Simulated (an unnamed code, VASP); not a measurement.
Al3GaN4: VASP beside the unnamed code

```
Al Ga N
1.0
     4.40144    0.00000    0.00000
     0.00000    4.40144    0.00000
     0.00000    0.00000    4.40144
Al Ga N
3 1 4
Direct
  0.50516 0.50516 0.00541
  0.50000 0.00000 0.50000
  0.00000 0.50000 0.50000
  0.00000 0.00000 0.00000
  0.74416 0.74416 0.25584
  0.74416 0.25584 0.74416
  0.25584 0.74416 0.74416
  0.25584 0.25584 0.25584
```

Alike in both runs: task single point; functional PBEsol; k mesh 6 × 6 × 6; occupations gaussian, width 0.05 eV; no spin polarisation.

|  | VASP | unnamed code |
| --- | --- | --- |
| version | VASP 6.6.1 | unnamed code |
| potentials or method | VASP PAW PBE potentials, release 64 (Al, Ga_d, N) | scalar-relativistic, plane waves, PAW |
| plane-wave cutoff (eV) | 520 | 420 |
| valence electrons in the cell | 42 | 42 |

VASP gave:

* gap on the k mesh at the Fermi level (eV): 3.25
* least direct gap on the mesh (eV): 3.26
* pressure (GPa): 0.8
* traceless stress, the component that is largest in VASP (GPa): 0.49
* rms of the force components (eV/Å): 0.217

Question: Estimate the unnamed code's values.

Answer: gap on the k mesh at the Fermi level (eV): 3.26; least direct gap on the mesh (eV): 3.26; pressure (GPa): 0.8; traceless stress, the component that is largest in VASP (GPa): 0.48; rms of the force components (eV/Å): 0.214.

VASP's potentials were made for PBE, not for PBEsol. Atom by atom the forces differ by 0.004 eV/Å (rms over components). The functional is the same, so the differences come from potentials, cutoffs and numerics.

Cost of the runs:

|  | VASP | unnamed code |
| --- | --- | --- |
| wall time | not given | 8.3 s |
| run on | 1 core | 2 threads |
| processor | AMD EPYC 7R13 (Zen 3) | Intel Xeon Platinum 8375C (Ice Lake) |
| launch command | `mpirun -np 1 vasp_std > vasp.out` | `dft run input.yaml --threads 2 --pin off --max-ram 5120MiB --backend cpu --events-out ev --progress --plain --runs-dir out` |

Each run was timed once on a host shared with other jobs, which can slow it. A time includes anything else that the run computed. The unnamed code was a development build.
